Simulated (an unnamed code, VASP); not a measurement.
# Sc2Al in VASP and in the unnamed code

```
Sc Al
1.0
     4.88803    0.00000    0.00000
    -2.44401    4.23316    0.00000
     0.00000    0.00000    6.16332
Sc Al
4 2
Cartesian
  0.0000 0.0000 0.0000
  0.0000 0.0000 3.0817
  0.0000 2.8221 4.6225
  2.4440 1.4111 1.5408
  0.0000 2.8221 1.5408
  2.4440 1.4111 4.6225
```

Alike in both runs: functional r2SCAN; k mesh 12 × 12 × 6; occupations gaussian, width 0.1 eV; no spin polarisation.

The unnamed code relaxed the structure, and its values are those at the end. VASP's run is a single point on that final structure, the one shown.

|  | VASP | unnamed code |
| --- | --- | --- |
| version | VASP 6.6.1 | unnamed code |
| potentials or method | VASP PAW PBE potentials, release 64 (Sc_sv, Al) | scalar-relativistic, plane waves, PAW |
| plane-wave cutoff (eV) | 520 | 500 |
| valence electrons in the cell | 50 | 50 |

The unnamed code gave:

| Quantity | Value |
| --- | --- |
| gap on the k mesh at the Fermi level (eV) | none |
| pressure (GPa) | 0.0 |

Estimate VASP's values.

gap on the k mesh at the Fermi level (eV): none; pressure (GPa): 0.2.

VASP's potentials were made for PBE, not for r2SCAN. A gap of «none» marks a metal or a gap that the smearing closes.

Run times:

- unnamed code: 131 s of wall time on 1 thread of an Intel Xeon Platinum 8375C (Ice Lake), started by `dft run input.yaml --threads 1 --pin off --max-ram 2560MiB --backend cpu --events-out ev --progress --plain --runs-dir out`.

Each run was timed once on a shared host, so it is rough. The unnamed code's time covers its whole relaxation, of 4 steps. The unnamed code was a development build.
